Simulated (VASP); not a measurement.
The system is CdSe.

```xyz
4
Lattice="4.3000 0.0000 0.0000 -2.1500 3.7239 0.0000 0.0000 0.0000 7.0200" Properties=species:S:1:pos:R:3 pbc="T T T"
Cd    0.0000    2.4826    0.0000
Cd    2.1500    1.2413    3.5100
Se    0.0000    2.4826    2.7027
Se    2.1500    1.2413    6.2127
```

| Item | Value |
| --- | --- |
| Program | VASP 6.6.1 |
| Task | relaxation of cell and atoms |
| Functional | r2SCAN |
| Dispersion | rVV10 |
| Potentials or basis | VASP PAW PBE potentials, release 64 (Cd, Se) |
| Cutoff | 550 eV |
| k mesh | 5 × 5 × 3 |
| Occupations | gaussian, width 0.01 eV |
| Spin | no spin polarisation |

At the start: pressure 1.1 GPa; volume 28.10 Å³/atom.

Q: How do energy, volume and symmetry change on relaxing?

A: Over 4 steps the energy falls by 6.1 meV/atom and the volume is 28.61 Å³/atom (+1.8 %); space group P6_3mc (No. 186, to 0.1 Å) before and after.

The path:
```tsv
step	energy change (eV)	largest force (eV/Å)	pressure (GPa)	volume (Å³)
1	0.0000	0.2919	1.12	112.41
2	-0.0217	0.0414	-0.53	115.62
3	-0.0229	0.0877	-0.25	115.01
4	-0.0244	0.0401	0.01	114.43
```

Final structure:
```cif
data_structure
_symmetry_space_group_name_H-M 'P 1'
_symmetry_Int_Tables_number 1
_cell_length_a 4.3487
_cell_length_b 4.3487
_cell_length_c 6.9871
_cell_angle_alpha 90.000
_cell_angle_beta 90.000
_cell_angle_gamma 120.000
_cell_volume 114.43
loop_
_atom_site_label
_atom_site_type_symbol
_atom_site_fract_x
_atom_site_fract_y
_atom_site_fract_z
_atom_site_occupancy
Cd1 Cd 0.33333 0.66667 0.00230 1
Cd2 Cd 0.66667 0.33333 0.50230 1
Se1 Se 0.33333 0.66667 0.38270 1
Se2 Se 0.66667 0.33333 0.88270 1
```

Caveat: the PAW data sets were made with another functional, which shifts forces and pressure a little; the relaxation stopped at a loose force limit of 0.05 eV/Å, so its end isn't a converged minimum.

The VASP run behind this (4 atoms in its input) took 11 min of wall time on one MPI rank of Intel Xeon 8481C. Launch command: `mpirun -np 1 vasp_std > vasp.out`. The host was shared with other jobs, which can slow a run.
